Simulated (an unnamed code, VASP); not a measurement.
## One calculation of Cu, two programs

```
CELL_PARAMETERS angstrom
0.00000 1.77060 1.77060
1.77060 0.00000 1.77060
1.77060 1.77060 0.00000
ATOMIC_POSITIONS crystal
Cu 0.00000 0.00000 0.00000
```

Alike in both runs: task single point; functional revPBE; dispersion D3(BJ); k mesh 13 × 13 × 13; occupations fermi-dirac, width 0.05 eV; no spin polarisation.

|  | VASP | unnamed code |
| --- | --- | --- |
| version | VASP 6.6.1 | unnamed code |
| potentials or method | VASP PAW PBE potentials, release 64 (Cu_sv_GW) | unnamed-code PAW |
| plane-wave cutoff (eV) | 820 | 420 |
| valence electrons in the cell | 19 | 19 |

The unnamed code gave:

- gap on the k mesh at the Fermi level (eV): none
- pressure (GPa): -1.8

Q: Estimate VASP's values.

A: gap on the k mesh at the Fermi level (eV): none; pressure (GPa): -3.2.

VASP's potentials were made for PBE, not for revPBE. A gap of «none» marks a metal or a gap that the smearing closes.

How long it took:

- unnamed code: 0.71 s of wall time on 2 threads of an Arm Neoverse V1, started by `dft run input.yaml --threads 2 --pin off --max-ram 5120MiB --backend cpu --events-out ev --progress --plain --runs-dir out`.

Each time is that of a single run on a host shared with other jobs, which can slow it. A time includes anything else that the run computed. The unnamed code was a development build. These times show the scale of the cost.
